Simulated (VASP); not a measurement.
Write the native input for VASP 6.6.1 that does the following.

- Task: electric field gradients
- Functional: PBE
- Potentials or basis: VASP PAW PBE potentials, release 64 (B)
- Cutoff: 420 eV
- k mesh: 18 × 18 × 18
- Occupations: fermi-dirac, width 0.05 eV
- Spin: no spin polarisation
- Dipole correction: no
- Further INCAR settings: ALGO = Normal; EDIFF = 1e-08; NBANDS = 8

The structure of B lies in POSCAR:

```
B
1.0
    1.8289429355      0.0000000000      0.0000000000
    0.0000000000      1.8289429355      0.0000000000
    0.0000000000      0.0000000000      1.8855081809
B
1
Direct
    0.0000000000      0.0000000000      0.0000000000
```

This cell differs from its parent crystal: x and y stretched by -3 %, z held.

One way to write it, as run:

INCAR

```
ALGO = Normal ; EDIFF = 1E-8
ENCUT = 420 ; GGA = PE
GGA_COMPAT = F ; ISIF = 2
ISMEAR = -1 ; LASPH = T
LCHARG = F ; LEFG = T
LREAL = F ; LWAVE = F
NBANDS = 8 ; NELM = 120
PREC = Accurate ; SIGMA = 0.05
```

KPOINTS

```
k-points
0
Gamma
  18 18 18
```

Potentials or basis: VASP PAW PBE potentials, release 64 (B).

Run with:

```console
$ cat potpaw_PBE.64/B/POTCAR > POTCAR
$ mpirun -np 1 vasp_std > vasp.out
```

Results of the run:

```json
{"Pressure": "16.3 GPa", "Band gap on the k mesh": "zero (an odd number of electrons rules out a gap without spin polarisation)", "Largest electric field gradient by atom": "B +1.9 V/Å²"}
```

Caveat: the cell differs from its parent crystal (x and y stretched by -3 %, z held); the cell stands under pressure; without QUAD_EFG the Cq values of the log hold for a quadrupole moment of 1 mb, not for the nuclei.

Wall time 20 s on 1 thread of Intel Xeon 8259CL, with other jobs on the host, peak memory 0.12 GiB.
